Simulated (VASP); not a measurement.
Set up this calculation in VASP 6.6.1, as the native input.

```
Task                   : single point
Functional             : PBE
Potentials or basis    : VASP PAW PBE potentials, release 64 (Al, N)
Cutoff                 : 520 eV
k mesh                 : 2 × 2 × 2
Occupations            : gaussian, width 0.05 eV
Spin                   : collinear spin, zero start
Starting moments       : [0.0, 0.0, 0.0, 0.0, 0.0, 0.0, 0.0, 0.0, 0.0, 0.0, 0.0, 0.0, 0.0, 0.0, 0.0] μB
Dipole correction      : no
Further INCAR settings : ALGO = Normal; EDIFF = 1e-06; NBANDS = 46
```

The structure of Al8N7 (a cell with a defect) lies in POSCAR:

```
Al8N7
1.0
   -3.0810000000     -5.3364490000      0.0000000000
    4.6215000000     -2.6682240000      0.0000000000
    0.0000000000      0.0000000000      5.0310000000
Al N
8 7
Direct
    0.4880887267      0.3469908833      0.0095821904
    0.5251792977      0.6608753470      0.4837143709
    0.2357548216      0.8478060381      0.0099918505
    0.2615198432      0.1555704072      0.5216066388
   -0.0228717085      0.3639693316      0.0375088452
    0.0131831925      0.6649612498      0.4936177698
    0.7430101720      0.8411029623     -0.0942981515
    0.7592359973      0.1730524954      0.5178855098
    0.5079366268      0.3217848636      0.3850655933
    0.4721975224      0.6730495654      0.8625621149
    0.2749793389      0.8287193212      0.3791953886
    0.2324618141      0.1827460455      0.8977366329
    0.0149486143      0.3091991086      0.4063951501
   -0.1569946203      0.7028636968      1.1999252634
    0.7394581094      0.1929071590      0.8880759292
```

These files were run (other wordings do the same):

INCAR

```
  ALGO = Normal
  EDIFF = 1E-6
  ENCUT = 520
  GGA = PE
  GGA_COMPAT = F
  ISIF = 2
  ISMEAR = 0
  ISPIN = 2
  LASPH = T
  LCHARG = T
  LELF = T
  LORBIT = 11
  LREAL = F
  LVHAR = T
  LWAVE = F
  MAGMOM = 0 0 0 0 0 0 0 0 0 0 0 0 0 0 0
  NBANDS = 46
  NELM = 200
  PREC = Accurate
  SIGMA = 0.05
```

KPOINTS

```
k-points
0
Gamma
  2 2 2
```

Potentials or basis: VASP PAW PBE potentials, release 64 (Al, N).

The run is started by

```console
$ cat potpaw_PBE.64/Al/POTCAR potpaw_PBE.64/N/POTCAR > POTCAR
$ mpirun -np 1 vasp_std > vasp.out
```

It gave:

| Property | Result |
| --- | --- |
| Pressure | 6.5 GPa |
| Largest force | 0.022 eV/Å |
| Net moment | 0.00 μB per cell |
| Valence electrons inside the program's atomic spheres | Al 0.81, 0.78, 0.83, 0.76, 0.80 (each value once); N 3.87, 3.84, 3.83, 3.89, 3.78, 3.88 (each value once) |

Caveat: the k points lie up to 0.62 Å⁻¹ apart; no moment was typed at the start, so none could form.

It took 110 s on 1 thread of Intel Xeon 8481C, with other jobs on the host, peak memory 0.35 GiB.
